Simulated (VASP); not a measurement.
Wanted: the native input for a VASP 6.6.1 run.

```yaml
Task: single point
Functional: r2SCAN
Potentials_or_basis: VASP PAW PBE potentials, release 64 (Fe)
Cutoff: 660 eV
k_mesh: 14 × 14 × 14
Occupations: fermi-dirac, width 0.05 eV
Spin: no spin polarisation
Dipole_correction: no
Further_INCAR_settings: ALGO = Normal; EDIFF = 1e-06; NBANDS = 10
```

Fe:

```xyz
1
Lattice="-1.3932 1.3932 1.3932 1.3932 -1.3932 1.3932 1.3932 1.3932 -1.3932" Properties=species:S:1:pos:R:3 pbc="T T T"
Fe    0.0000    0.0000    0.0000
```

The input as run:

POSCAR

```
Fe
1.0
   -1.3932011820      1.3932011820      1.3932011820
    1.3932011820     -1.3932011820      1.3932011820
    1.3932011820      1.3932011820     -1.3932011820
Fe
1
Direct
    0.0000000000      0.0000000000      0.0000000000
```

INCAR.step1

```
SYSTEM = Fe
ALGO = Normal ; EDIFF = 1E-5
ENCUT = 660 ; GGA = PE
GGA_COMPAT = .FALSE. ; ISMEAR = -1
LASPH = .TRUE. ; LCHARG = .FALSE.
LREAL = .FALSE. ; LWAVE = .TRUE.
NBANDS = 10 ; NELM = 120
PREC = Accurate ; SIGMA = 0.05
```

INCAR.step2

```
SYSTEM = Fe
ALGO = Normal ; EDIFF = 1E-6
ENCUT = 660 ; GGA_COMPAT = .FALSE.
ISIF = 2 ; ISMEAR = -1
ISTART = 1 ; LASPH = .TRUE.
LCHARG = .FALSE. ; LMIXTAU = .TRUE.
LREAL = .FALSE. ; LWAVE = .FALSE.
METAGGA = R2SCAN ; NBANDS = 10
NELM = 120 ; PREC = Accurate
SIGMA = 0.05
```

KPOINTS

```
k-points
0
G
  14 14 14
  0 0 0
```

Potentials or basis: VASP PAW PBE potentials, release 64 (Fe).

Launch:

```sh
$ cat potpaw_PBE.64/Fe/POTCAR > POTCAR
$ cp INCAR.step1 INCAR
$ mpirun -np 1 vasp_std > vasp.out
$ cp INCAR.step2 INCAR
$ mpirun -np 1 vasp_std > vasp.out
```

Results of the run:

* Pressure: -16.0 GPa
* Band gap on the k mesh: zero (bands 4 and 5 overlap by 1.81 eV)

Caveat: the cell stands under tension; the PAW data sets were made with another functional, which shifts forces and pressure a little; the run has no spin polarisation.

Wall time 50 s on 1 thread of Intel(R) Xeon(R) Processor (Emerald Rapids), on a shared host, peak memory 0.13 GiB.
